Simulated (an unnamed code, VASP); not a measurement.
**Si: VASP beside the unnamed code**

```
Si
1.0
    -1.32820    1.65200    1.65257
     1.32820   -1.65200    1.65257
     1.32820    1.65200   -1.65257
Si
1
Direct
  0.00000 0.00000 0.00000
```

Alike in both runs: functional PBE; k mesh 28 × 28 × 28; occupations gaussian, width 0.1 eV; no spin polarisation.

The unnamed code relaxed the structure, and its values are those at the end. VASP's run is a single point on that final structure, the one shown.

|  | VASP | unnamed code |
| --- | --- | --- |
| version | VASP 6.6.1 | unnamed code |
| potentials or method | VASP PAW PBE potentials, release 64 (Si) | scalar-relativistic, plane waves, PAW |
| plane-wave cutoff (eV) | 520 | 420 |
| valence electrons in the cell | 4 | 4 |

|  | VASP | unnamed code | unnamed code less VASP |
| --- | --- | --- | --- |
| gap on the k mesh at the Fermi level (eV) | none | none | - |
| pressure (GPa) | 0.0 | 0.0 | +0.04 |

A gap of «none» marks a metal or a gap that the smearing closes. With one functional, cell and mesh, what is left measures potentials, basis and numerics.

Run times:

|  | VASP | unnamed code |
| --- | --- | --- |
| wall time | not given | 10 min |
| run on | 1 core | 1 thread |
| processor | Intel Xeon Platinum 8488C (Sapphire Rapids) | Intel Xeon at 2.5 GHz (Skylake/Cascade Lake) |
| launch command | `mpirun -np 1 vasp_std > vasp.out` | `dft run input.yaml --threads 1 --pin off --max-ram 2560MiB --backend cpu --events-out ev --progress --plain --runs-dir out` |

Each time is that of a single run on a host shared with other jobs, which can slow it. The unnamed code's time covers its whole relaxation, of 11 steps. The unnamed code was a development build. These times show the scale of the cost.
